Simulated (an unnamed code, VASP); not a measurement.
# Pb in VASP and in the unnamed code

```
Pb
1.0
     3.03861   -1.75032    0.00000
     3.03861    1.75032    0.00000
    -2.11546    0.00000    6.09522
Pb
2
Direct
  0.08544 0.08544 0.27257
  0.91456 0.91456 0.72743
```

Alike in both runs: functional PBE; dispersion D3(BJ); k mesh 14 × 14 × 8; occupations gaussian, width 0.1 eV; no spin polarisation.

The unnamed code relaxed the structure, and its values are those at the end. VASP's run is a single point on that final structure, the one shown.

|  | VASP | unnamed code |
| --- | --- | --- |
| version | VASP 6.6.1 | unnamed code |
| potentials or method | VASP PAW PBE potentials, release 64 (Pb_d) | scalar-relativistic, plane waves, PAW |
| plane-wave cutoff (eV) | 520 | 420 |
| valence electrons in the cell | 28 | 28 |

```csv
,VASP,unnamed code,unnamed code less VASP
gap on the k mesh at the Fermi level (eV),none,none,-
pressure (GPa),-1.1,-1.1,+0.07
```

A gap of «none» marks a metal or a gap that the smearing closes. The unnamed code's warnings: stress scf threshold loose.

Spin-orbit coupling is off throughout.

Time and hardware:

- unnamed code: 98 s of wall time on 1 thread of an Arm Neoverse V1, started by `dft run input.yaml --threads 1 --pin off --max-ram 2560MiB --backend cpu --events-out ev --progress --plain --runs-dir out`.

Each run was timed once on a shared host, so it is rough. The unnamed code's time covers its whole relaxation, of 4 steps. The unnamed code was a development build. These times show the scale of the cost.
